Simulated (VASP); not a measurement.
# ZrInS3 (P4mm) in VASP: single point with PBE

Aim: the single point of ZrInS3 with PBE.

All numbers are computed with VASP 6.6.1; they aren't measurements. Logs are shortened: lines on timing, memory, paths and dates and some standing lists are left out, and cuts for length are marked.

### Step 1. The cell of the first run

It takes space group P4mm (No. 99, tetragonal). The conventional cell has a = 4.433 Å, b = 4.433 Å, c = 6.421 Å, α = 90.00°, β = 90.00°, γ = 90.00°. Zr (site symmetry 4mm) has 8 S at 2.59 to 3.39 Å within 3.4 Å. Within 3.2 Å of In (site symmetry 4mm) lie 5 S at 2.44 to 2.60 Å. Within 3.2 Å of S (site symmetry 4mm) lie 1 In at 2.44 Å. S (site symmetry 2mm) has 2 Zr at 2.59 Å and 2 In at 2.60 Å and 6 S at 3.13 to 3.43 Å within 3.5 Å.

The cell was generated, and may not be a known phase.

### Step 2. Single point, PBE, collinear spin

Contents of INCAR:

```
  ALGO = Normal
  EDIFF = 1E-7
  ENCUT = 520
  GGA = PE
  ISIF = 2
  ISMEAR = 0
  ISPIN = 2
  LASPH = True
  LCHARG = False
  LMAXMIX = 4
  LORBIT = 11
  LREAL = False
  LWAVE = False
  MAGMOM = 0.45 0 0 0 0
  NBANDS = 34
  NELM = 150
  PREC = Accurate
  SIGMA = 0.1
```

Contents of KPOINTS:

```
k-points
0
Gamma
  8 8 6
```

Contents of POSCAR:

```
ZrInS3
1.0
    4.4329987240      0.0000000000      0.0000000000
    0.0000000000      4.4329987240      0.0000000000
    0.0000000000      0.0000000000      6.4206030786
Zr In S
1 1 3
Direct
    0.0000000000      0.0000000000      0.2265907695
    0.5000000000      0.5000000000      0.6460212760
    0.5000000000      0.5000000000      0.0263338275
    0.0000000000      0.5000000000      0.4344770636
    0.5000000000      0.0000000000      0.4344770636
```

Potentials or basis: VASP PAW PBE potentials, release 64 (Zr_sv, In_d, S).

The run is started by

```console
cat potpaw_PBE.64/Zr_sv/POTCAR potpaw_PBE.64/In_d/POTCAR potpaw_PBE.64/S/POTCAR > POTCAR
mpirun -np 1 vasp_std > vasp.out
```

OUTCAR:

```text
EDIFF = 1E-7
   ENCUT = 520
   GGA = PE
   ISIF = 2
   ISMEAR = 0
   ISPIN = 2
   LASPH = True
   LORBIT = 11
   LREAL = False
   NELM = 150
   PREC = Accurate

 ion  position               nearest neighbor table
   1  0.000  0.000  0.227-   4 2.59   5 2.59   4 2.59   5 2.59
   2  0.500  0.500  0.646-   3 2.44   4 2.60   5 2.60   5 2.60   4 2.60
   3  0.500  0.500  0.026-   2 2.44
   4  0.000  0.500  0.434-   1 2.59   1 2.59   2 2.60   2 2.60
   5  0.500  0.000  0.434-   1 2.59   1 2.59   2 2.60   2 2.60

  LATTYP: Found a simple tetragonal cell.
 ALAT       =     4.4329987240
 C/A-ratio  =     1.4483656501

  Lattice vectors:

 A1 = (   4.4329987240,   0.0000000000,   0.0000000000)
 A2 = (   0.0000000000,   4.4329987240,   0.0000000000)
 A3 = (   0.0000000000,   0.0000000000,   6.4206030786)

Analysis of symmetry for initial positions (statically):
=====================================================================
 Subroutine PRICEL returns:
 Original cell was already a primitive cell.

 Routine SETGRP: Setting up the symmetry group for a
 simple tetragonal supercell.

 Subroutine GETGRP returns: Found  8 space group operations
 (whereof  8 operations were pure point group operations)
 out of a pool of 16 trial point group operations.

The static configuration has the point symmetry C_4v.

Analysis of symmetry for dynamics (positions and initial velocities):
=====================================================================
 Subroutine PRICEL returns:
 Original cell was already a primitive cell.

 Routine SETGRP: Setting up the symmetry group for a
 simple tetragonal supercell.

 Subroutine GETGRP returns: Found  8 space group operations
 (whereof  8 operations were pure point group operations)
 out of a pool of 16 trial point group operations.

The dynamic configuration has the point symmetry C_4v.

Analysis of structural, dynamic, and magnetic symmetry:
=====================================================================
 Subroutine PRICEL returns:
 Original cell was already a primitive cell.

 Routine SETGRP: Setting up the symmetry group for a
 simple tetragonal supercell.

 Subroutine GETGRP returns: Found  8 space group operations
 (whereof  8 operations were pure point group operations)
 out of a pool of 16 trial point group operations.

The overall configuration has the point symmetry C_4v.

 Subroutine INISYM returns: Found  8 space group operations
 (whereof  8 operations are pure point group operations),
 and found     1 'primitive' translations

----------------------------------------------------------------------------------------

                                     Primitive cell

  volume of cell :     126.1743

  direct lattice vectors                    reciprocal lattice vectors
     4.432998724  0.000000000  0.000000000     0.225580936  0.000000000  0.000000000
     0.000000000  4.432998724  0.000000000     0.000000000  0.225580936  0.000000000
     0.000000000  0.000000000  6.420603079     0.000000000  0.000000000  0.155748609

  length of vectors
     4.432998724  4.432998724  6.420603079     0.225580936  0.225580936  0.155748609

  position of ions in fractional coordinates (direct lattice)
     0.000000000  0.000000000  0.226590769
     0.500000000  0.500000000  0.646021276
     0.500000000  0.500000000  0.026333827
     0.000000000  0.500000000  0.434477064
     0.500000000  0.000000000  0.434477064

  ion indices of the primitive-cell ions
   primitive index   ion index
                 1           1
                 2           2
                 3           3
                 4           4
                 5           5

----------------------------------------------------------------------------------------

 KPOINTS: k-points

Automatic generation of k-mesh.
 Grid dimensions read from file:
 generate k-points for:    8    8    6

 Generating k-lattice:

  Cartesian coordinates                     Fractional coordinates (reciprocal lattice)
     0.028197617  0.000000000  0.000000000     0.125000000  0.000000000  0.000000000
     0.000000000  0.028197617  0.000000000     0.000000000  0.125000000  0.000000000
     0.000000000  0.000000000  0.025958102     0.000000000  0.000000000  0.166666667

  Length of vectors
     0.028197617  0.028197617  0.025958102

  Shift w.r.t. Gamma in fractional coordinates (k-lattice)
     0.000000000  0.000000000  0.000000000

 Subroutine IBZKPT returns following result:
 ===========================================

 Found     60 irreducible k-points:

 Following reciprocal coordinates:
            Coordinates               Weight
  0.000000  0.000000  0.000000      1.000000
  0.125000  0.000000  0.000000      4.000000
  0.250000  0.000000  0.000000      4.000000
  0.375000  0.000000  0.000000      4.000000
  0.500000  0.000000  0.000000      2.000000
  0.125000  0.125000  0.000000      4.000000
[... 16 lines left out ...]
  0.375000  0.125000  0.166667     16.000000
  0.500000  0.125000  0.166667      8.000000
 [... further k-points ...]
   k-points           NKPTS =     60   k-points in BZ     NKDIM =     60   number of bands    NBANDS=     34
   number of dos      NEDOS =    301   number of ions     NIONS =      5
   total plane-waves  NPLWV =  62208
   dimension x,y,z NGX =    36 NGY =   36 NGZ =   48
   dimension x,y,z NGXF=    72 NGYF=   72 NGZF=   96
   ions per type =               1   1   3
   NGX,Y,Z   is equivalent  to a cutoff of  13.50, 13.50, 12.43 a.u.
   NGXF,Y,Z  is equivalent  to a cutoff of  27.00, 27.00, 24.86 a.u.
 SYSTEM =  unknown system
   PREC   = accura    normal or accurate (medium, high low for compatibility)
   ISTART =      0    job   : 0-new  1-cont  2-samecut
   ICHARG =      2    charge: 1-file 2-atom 10-const
   ISPIN  =      2    spin polarized calculation?
   LNONCOLLINEAR =      F non collinear calculations
   LSORBIT =      F    spin-orbit coupling
   LASPH  =      T    aspherical Exc in radial PAW
   ENCUT  =  520.0 eV  38.22 Ry    6.18 a.u.   8.24  8.24 11.94*2*pi/ulx,y,z
   NELM   =    150;   NELMIN=  2; NELMDL= -5     # of ELM steps
   EDIFF  = 0.1E-06   stopping-criterion for ELM
   LREAL  =      F    real-space projection
   EDIFFG = 0.1E-05   stopping-criterion for IOM
   NSW    =      0    number of steps for IOM
   IBRION =     -1    ionic relax: 0-MD 1-quasi-New 2-CG
   NFREE  =      0    steps in history (QN), initial steepest desc. (CG)
   ISIF   =      2    stress and relaxation
   ISYM   =      2    0-nonsym 1-usesym 2-fastsym
   POTIM  = 0.5000    time-step for ionic-motion
   TEBEG  =    0.0;   TEEND  =   0.0 temperature during run
   PSTRESS=    0.0 pullay stress
   NELECT =      43.0000    total number of electrons
   NUPDOWN=      -1.0000    fix difference up-down
   EMIN   =  10.00;   EMAX   =-10.00  energy-range for DOS
   EFERMI =   0.00;   METHOD = LEGACY
   ISMEAR =     0;   SIGMA  =   0.10  broadening in eV -4-tet -1-fermi 0-gaus
   EFERMI_NEDOS =   21; number of points for ismear=-14 and -15
   IALGO  =     38    algorithm
   IMIX   =      4    mixing-type and parameters
     AMIX     =   0.40;   BMIX     =  1.00
     AMIX_MAG =   1.60;   BMIX_MAG =  1.00
  volume/ion in A,a.u.               =      25.23       170.29
  Fermi-wavevector in a.u.,A,eV,Ry     =   1.143512  2.160924 17.791239  1.307619
  Thomas-Fermi vector in A             =   2.280207
   LORBIT       =     11    0 simple, 1 ext, 2 COOP (PROOUT), +10 PAW based schemes
   GGA     = PE    functional components
   LHFCALC =     F    Hartree Fock is set to
   AEXX    =    0.0000 exact exchange contribution
   IVDW    =     0    specifies the selected vdW correction
   LEPSILON=     F    determine dielectric tensor
   LRPA    =     F    only Hartree local field effects (RPA)
 spin polarized calculation
 Gauss-broadening in eV      SIGMA  =   0.10
  energy-cutoff  :      520.00
  volume of cell :      126.17
 maximum number of plane-waves:      3420
 NGX is ok and might be reduce to    36

 number of electron      43.0000004 magnetization       0.8266705

 Free energy of the ion-electron system (eV)
  ---------------------------------------------------
  ext. energy  EPLUGINS =         0.00000000
  ---------------------------------------------------
  free energy    TOTEN  =       -26.60001459 eV

  energy without entropy =      -26.58942523  energy(sigma->0) =      -26.59471991

 E-fermi :   5.5477     XC(G=0):  -9.1048

 val. band max:        5.5378500968   @ k =   0.5000   0.1250   0.1667
 cond. band min:       5.5477473999   @ k =   0.5000   0.3750   0.0000
 fundamental gap:      0.0098973030
 Fermi energy:         5.5477274464

 spin component 1

 k-point     1 :       0.0000    0.0000    0.0000
  band No.  band energies     occupation
      1     -44.8316      1.00000
      2     -22.8962      1.00000
      3     -22.8496      1.00000
      4     -22.8496      1.00000
      5      -9.6701      1.00000
      6      -9.6122      1.00000
[... 853 lines left out ...]
     32      12.6080      0.00000
     33      12.6321      0.00000

 [... further k-points ...]

 spin component 2

 k-point     1 :       0.0000    0.0000    0.0000
  band No.  band energies     occupation
      1     -44.5081      1.00000
      2     -22.5626      1.00000
      3     -22.5626      1.00000
      4     -22.3169      1.00000
      5      -9.6558      1.00000
      6      -9.5940      1.00000
[... 853 lines left out ...]
     32      12.6914      0.00000
     33      12.7219      0.00000

 [... further k-points ...]

 [bands above 33 left out]

------------------------ aborting loop because EDIFF is reached ----------------------------------------

  FORCE on cell =-STRESS in cart. coord.  units (eV):
  Direction    XX          YY          ZZ          XY          YZ          ZX
  --------------------------------------------------------------------------------------
  -------------------------------------------------------------------------------------
  Total       -0.0153070     -0.0153070     -0.0622180      0.0000000      0.0000000      0.0000000
  in kB       -0.1943697     -0.1943697     -0.7900524      0.0000000      0.0000000      0.0000000
  external PRESSURE =      -0.3929306 kB  Pullay stress =       0.0000000 kB

 VOLUME and BASIS-vectors are now :
 -----------------------------------------------------------------------------
  energy-cutoff  :      520.00
  volume of cell :      126.17
      direct lattice vectors                 reciprocal lattice vectors
     4.432998724  0.000000000  0.000000000     0.225580936  0.000000000  0.000000000
     0.000000000  4.432998724  0.000000000     0.000000000  0.225580936  0.000000000
     0.000000000  0.000000000  6.420603079     0.000000000  0.000000000  0.155748609

 POSITION                                       TOTAL-FORCE (eV/Angst)
 -----------------------------------------------------------------------------------
      0.00000      0.00000      1.45485         0.000000     -0.000000     -0.004768
      2.21650      2.21650      4.14785         0.000000      0.000000      0.018768
      2.21650      2.21650      0.16908         0.000000     -0.000000     -0.012834
      0.00000      2.21650      2.78960         0.000000     -0.000000     -0.000583
      2.21650      0.00000      2.78960        -0.000000     -0.000000     -0.000583
 -----------------------------------------------------------------------------------
    total drift:                                0.000000      0.000000     -0.000539

  FREE ENERGIE OF THE ION-ELECTRON SYSTEM (eV)
  ---------------------------------------------------
  free  energy   TOTEN  =       -26.6000145864 eV

  energy  without entropy=      -26.5894252350  energy(sigma->0) =      -26.59471991

 total charge

# of ion       s       p       d       tot
------------------------------------------
    1        2.138   5.950   1.543   9.631
    2        0.825   0.627   9.936  11.387
    3        1.351   2.300   0.000   3.650
    4        1.343   2.421   0.000   3.765
    5        1.343   2.421   0.000   3.765
--------------------------------------------------
tot          7.000  13.720  11.478  32.198

 magnetization (x)

# of ion       s       p       d       tot
------------------------------------------
    1        0.013   0.003   0.492   0.508
    2        0.030   0.010   0.001   0.041
    3        0.001   0.008   0.000   0.009
    4       -0.002  -0.017   0.000  -0.019
    5       -0.002  -0.017   0.000  -0.019
--------------------------------------------------
tot          0.041  -0.014   0.493   0.520
```

It took 14 min on 1 thread of Intel Xeon 8259CL, shared host; peak memory 0.55 GiB.

Results:

```
Free energy                                           : -26.6000 eV
Pressure                                              : 0.0 GPa
Largest force                                         : 0.019 eV/Å
Net moment                                            : 0.83 μB per cell
Site moments                                          : Zr +0.51; In +0.04; S +0.01, -0.02 (each value once) μB
Valence electrons inside the program's atomic spheres : Zr 9.63; In 11.39; S 3.65, 3.77 (each value once)
```

Forces in eV/Å, atoms in the order of the input:
```
Zr   0.000  0.000 -0.005
In   0.000  0.000  0.019
S    0.000  0.000 -0.013
S    0.000  0.000 -0.001
S    0.000  0.000 -0.001
```

Caveat: a moment this small can come from the mesh or the smearing; spin-orbit coupling is left out, which moves the levels of the heavy elements.
